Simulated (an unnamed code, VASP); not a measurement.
## Two plane-wave programs on TiO2

The input POSCAR:

```
TiO2
1.0
   -3.7779444200      0.0000000000      0.0000000000
    0.0000000000     -3.7779444200      0.0000000000
    0.0000000000      0.0000000000     12.5827978520
Ti O
4 8
Direct
    0.0000000000      0.0000000000      0.6663818508
    0.5000000000      0.5000000000      0.2855922218
    0.5000000000      0.0000000000      0.4759870363
    0.0000000000      0.5000000000      0.0951974073
    0.5000000000      0.5000000000      0.4434710601
    1.0000000000      1.0000000000      0.0626814311
    0.5000000000      0.0000000000      0.6338658746
    0.0000000000      0.5000000000      0.2530762456
    0.5000000000      0.0000000000      0.3181081979
    0.0000000000      0.5000000000      0.6988978269
    0.0000000000      0.0000000000      0.5085030124
    0.5000000000      0.5000000000      0.1277133834
```

Contents of INCAR.step1:

```
PREC = Accurate ; ENCUT = 520
ISMEAR = 0 ; SIGMA = 0.05
LREAL = F ; LASPH = T
NELM = 60 ; NBANDS = 60
GGA = PE ; ALGO = Normal
EDIFF = 1E-4 ; LWAVE = T
LCHARG = F
```

File INCAR.step2:

```
PREC = Accurate ; ENCUT = 520
EDIFF = 1E-6 ; ISMEAR = 0
SIGMA = 0.05 ; LREAL = F
LASPH = T ; NELM = 60
ALGO = Normal ; ISIF = 2
LWAVE = F ; LCHARG = T
METAGGA = R2SCAN ; LMIXTAU = T
LELF = T ; LVHAR = T
NBANDS = 60 ; ISTART = 1
```

KPOINTS

```
regular mesh
0
Gamma
  6 6 3
```

Input for the unnamed code:

```yaml
crystal:
  lattice:
    - [-3.77794442, 0.0, 0.0]
    - [0.0, -3.77794442, 0.0]
    - [0.0, 0.0, 12.582797852]
  atoms:
    - { symbol: Ti, position: [0.0, 0.0, 0.6663818508] }
    - { symbol: Ti, position: [0.5, 0.5, 0.2855922218] }
    - { symbol: Ti, position: [0.5, 0.0, 0.4759870363] }
    - { symbol: Ti, position: [0.0, 0.5, 0.0951974073] }
    - { symbol: O, position: [0.5, 0.5, 0.4434710601] }
    - { symbol: O, position: [1.0, 1.0, 0.0626814311] }
    - { symbol: O, position: [0.5, 0.0, 0.6338658746] }
    - { symbol: O, position: [0.0, 0.5, 0.2530762456] }
    - { symbol: O, position: [0.5, 0.0, 0.3181081979] }
    - { symbol: O, position: [0.0, 0.5, 0.6988978269] }
    - { symbol: O, position: [0.0, 0.0, 0.5085030124] }
    - { symbol: O, position: [0.5, 0.5, 0.1277133834] }
basis:
  ecutwfc: 500
kpoints:
  mp_grid: { grid: [6, 6, 3] }
hamiltonian:
  xc: r2scan
scf:
  occupations: { method: gaussian, width: 0.05 }
output:
  forces: true
  stress: true
  eigenvalues: true
```

Alike in both runs: task single point; functional r2SCAN; k mesh 6 × 6 × 3; occupations gaussian, width 0.05 eV; no spin polarisation.

```csv
,VASP,unnamed code
version,VASP 6.6.1,unnamed code
potentials or method,"VASP PAW PBE potentials, release 64 (Ti_sv, O)","scalar-relativistic, plane waves, PAW"
plane-wave cutoff (eV),520,500
valence electrons in the cell,96,96
```

The unnamed code gave:

- gap on the k mesh at the Fermi level (eV): 2.00
- least direct gap on the mesh (eV): 2.45
- pressure (GPa): -5.7
- traceless stress, the component that is largest in VASP (GPa): -8.97
- rms of the force components (eV/Å): 0.399

Q: Estimate VASP's values.

A: gap on the k mesh at the Fermi level (eV): 2.01; least direct gap on the mesh (eV): 2.48; pressure (GPa): -4.8; traceless stress, the component that is largest in VASP (GPa): -8.89; rms of the force components (eV/Å): 0.378.

VASP's potentials were made for PBE, not for r2SCAN. Atom by atom the forces differ by 0.028 eV/Å (rms over components). With one functional, cell and mesh, what is left measures potentials, basis and numerics.

Time and hardware:

- unnamed code: 14 s of wall time on 2 threads of an Intel Xeon 6975P-C (Granite Rapids), started by `dft run input.yaml --threads 2 --pin off --max-ram 5120MiB --backend cpu --events-out ev --progress --plain --runs-dir out`.

Each time is that of a single run on a shared host, so it is rough. A run may also have computed things that aren't shown. The unnamed code was a development build. These times show the scale of the cost.
